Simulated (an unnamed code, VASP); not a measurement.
**One calculation of Sr, two programs**

```
Sr
1.0
     3.66429    0.00000    0.00000
    -1.83215    3.17337    0.00000
     0.00000    0.00000    5.68944
Sr
2
Direct
  0.33333 0.66667 0.25000
  0.66667 0.33333 0.75000
```

Alike in both runs: task relaxation of cell and atoms; functional PBEsol; k mesh 6 × 6 × 4; occupations gaussian, width 0.1 eV; no spin polarisation.

|  | VASP | unnamed code |
| --- | --- | --- |
| version | VASP 6.6.1 | unnamed code |
| potentials or method | VASP PAW PBE potentials, release 64 (Sr_sv) | scalar-relativistic, plane waves, PAW |
| plane-wave cutoff (eV) | 500 | 420 |
| valence electrons in the cell | 20 | 20 |

|  | VASP | unnamed code | unnamed code less VASP |
| --- | --- | --- | --- |
| gap on the k mesh at the Fermi level, each at its own relaxed structure (eV) | none | none | - |
| relaxed volume (Å³/atom) | 52.20 | 51.40 | -0.801 |
| relaxed length of the cell vector where the two differ most in proportion (Å) | 6.822 | 6.740 | -0.0825 |

VASP's potentials were made for PBE, not for PBEsol. A gap of «none» marks a metal or a gap that the smearing closes.

Noted on VASP's run: the volume moved by over 15 %.

Time and hardware:

- unnamed code: 2.3 s of wall time on 1 thread of an AMD EPYC 9R45 (Zen 5), started by `dft run input.yaml --threads 1 --pin off --max-ram 2560MiB --backend cpu --events-out ev --progress --plain --runs-dir out`.

Each run was timed once on a host shared with other jobs, which can slow it. The unnamed code's time covers its whole relaxation, of 6 steps. The unnamed code was a development build.
